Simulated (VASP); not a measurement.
Wanted: the native input for a VASP 6.6.1 run.

| Property | Result |
| --- | --- |
| Task | single point |
| Functional | r2SCAN |
| Potentials or basis | VASP PAW PBE potentials, release 64 (Cd, O) |
| Cutoff | 520 eV |
| k mesh | 4 × 4 × 4 |
| Occupations | gaussian, width 0.1 eV |
| Spin | no spin polarisation |
| Dipole correction | no |
| Further INCAR settings | ALGO = Normal; EDIFF = 1e-06; NBANDS = 60 |

The system is CdO2.

```
Cd O
1.0
     5.31328    0.00000    0.00000
     0.00000    5.31328    0.00000
     0.00000    0.00000    5.31328
Cd O
4 8
Direct
  0.50000 0.00000 0.00000
  0.00000 0.00000 0.50000
  0.00000 0.50000 0.00000
  0.50000 0.50000 0.50000
  0.08073 0.41927 0.58073
  0.41927 0.58073 0.08073
  0.58073 0.08073 0.41927
  0.91927 0.91927 0.91927
  0.08073 0.08073 0.08073
  0.41927 0.91927 0.58073
  0.58073 0.41927 0.91927
  0.91927 0.58073 0.41927
```

These files were run (other wordings do the same):

POSCAR

```
CdO2
1.0
    5.3132830338      0.0000000000      0.0000000000
    0.0000000000      5.3132830338      0.0000000000
    0.0000000000      0.0000000000      5.3132830338
Cd O
4 8
Direct
    0.5000000000      0.0000000000      0.0000000000
    0.0000000000      0.0000000000      0.5000000000
    0.0000000000      0.5000000000      0.0000000000
    0.5000000000      0.5000000000      0.5000000000
    0.0807323430      0.4192676570      0.5807323430
    0.4192676570      0.5807323430      0.0807323430
    0.5807323430      0.0807323430      0.4192676570
    0.9192676570      0.9192676570      0.9192676570
    0.0807323430      0.0807323430      0.0807323430
    0.4192676570      0.9192676570      0.5807323430
    0.5807323430      0.4192676570      0.9192676570
    0.9192676570      0.5807323430      0.4192676570
```

INCAR.step1

```
PREC = Accurate ; ENCUT = 520
ISMEAR = 0 ; SIGMA = 0.1
LREAL = F ; LASPH = T
NELM = 80 ; NBANDS = 60
GGA = PE ; ALGO = Normal
EDIFF = 1E-4 ; LWAVE = T
LCHARG = F
```

INCAR.step2

```
PREC = Accurate ; ENCUT = 520
EDIFF = 1E-6 ; ISMEAR = 0
SIGMA = 0.1 ; LREAL = F
LASPH = T ; NELM = 80
ALGO = Normal ; ISIF = 2
LWAVE = F ; LCHARG = F
METAGGA = R2SCAN ; LMIXTAU = T
NBANDS = 60 ; ISTART = 1
```

KPOINTS

```
regular mesh
0
Gamma
  4 4 4
```

Potentials or basis: VASP PAW PBE potentials, release 64 (Cd, O).

Run with:

```console
$ cat potpaw_PBE.64/Cd/POTCAR potpaw_PBE.64/O/POTCAR > POTCAR
$ cp INCAR.step1 INCAR
$ mpirun -np 1 vasp_std > vasp.out
$ cp INCAR.step2 INCAR
$ mpirun -np 1 vasp_std > vasp.out
```

It gave:

```
Pressure               : 1.6 GPa
Largest force          : 0.207 eV/Å
Band gap on the k mesh : 1.91 eV (least direct gap 1.98 eV)
```

Caveat: the PAW data sets were made with another functional, which shifts forces and pressure a little.

It took 4.9 min on 1 thread of Intel(R) Xeon(R) Platinum 8259CL CPU @ 2.50GHz (Skylake/Cascade Lake), on a shared host, peak memory 0.29 GiB.
